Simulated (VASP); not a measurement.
Write the native input for VASP 6.6.1 that does the following.

- Task: single point
- Functional: PBE
- Potentials or basis: VASP PAW PBE potentials, release 64 (Sc_sv, Sb, N)
- Cutoff: 520 eV
- k mesh: 4 × 4 × 4
- Occupations: gaussian, width 0.1 eV
- Spin: no spin polarisation
- Dipole correction: no
- Further INCAR settings: ALGO = Normal; EDIFF = 1e-06; NBANDS = 27

The structure of ScSb2N3 lies in POSCAR:

```
ScSb2N3
1.0
    4.7746494693      0.0000000000      0.0000000000
    0.0000000000      4.7746494693      0.0000000000
    0.0000000000      0.0000000000      4.3465901329
Sc Sb N
1 2 3
Direct
    0.0000000000      0.0000000000      0.1603726772
    0.5000000000      0.0000000000      0.6604154532
    0.0000000000      0.5000000000      0.6604154532
    0.5000000000      0.0000000000      0.1604418009
    0.0000000000      0.5000000000      0.1604418009
    0.0000000000      0.0000000000      0.6603390645
```

The cell was generated, and may not be a known phase.

The input as run:

INCAR

```
ALGO = Normal
EDIFF = 1E-6
ENCUT = 520
GGA = PE
ISIF = 2
ISMEAR = 0
LASPH = T
LCHARG = F
LREAL = F
LWAVE = F
NBANDS = 27
NELM = 60
PREC = Accurate
SIGMA = 0.1
```

KPOINTS

```
k-points
0
Gamma
  4 4 4
```

Potentials or basis: VASP PAW PBE potentials, release 64 (Sc_sv, Sb, N).

Launch:

```console
$ cat potpaw_PBE.64/Sc_sv/POTCAR potpaw_PBE.64/Sb/POTCAR potpaw_PBE.64/N/POTCAR > POTCAR
$ mpirun -np 1 vasp_std > vasp.out
```

It gave:

| Item | Value |
| --- | --- |
| Pressure | 0.0 GPa |
| Band gap on the k mesh | zero (bands 18 and 19 overlap by 1.02 eV) |

Caveat: the k points lie up to 0.36 Å⁻¹ apart, too coarse for converged energies and pressures of a metal; spin-orbit coupling is left out, which moves the levels of the heavy elements.

Run time: 20 s on 1 thread of Intel(R) Xeon(R) 6975P-C (Granite Rapids), with other jobs on the host, peak memory 0.21 GiB.
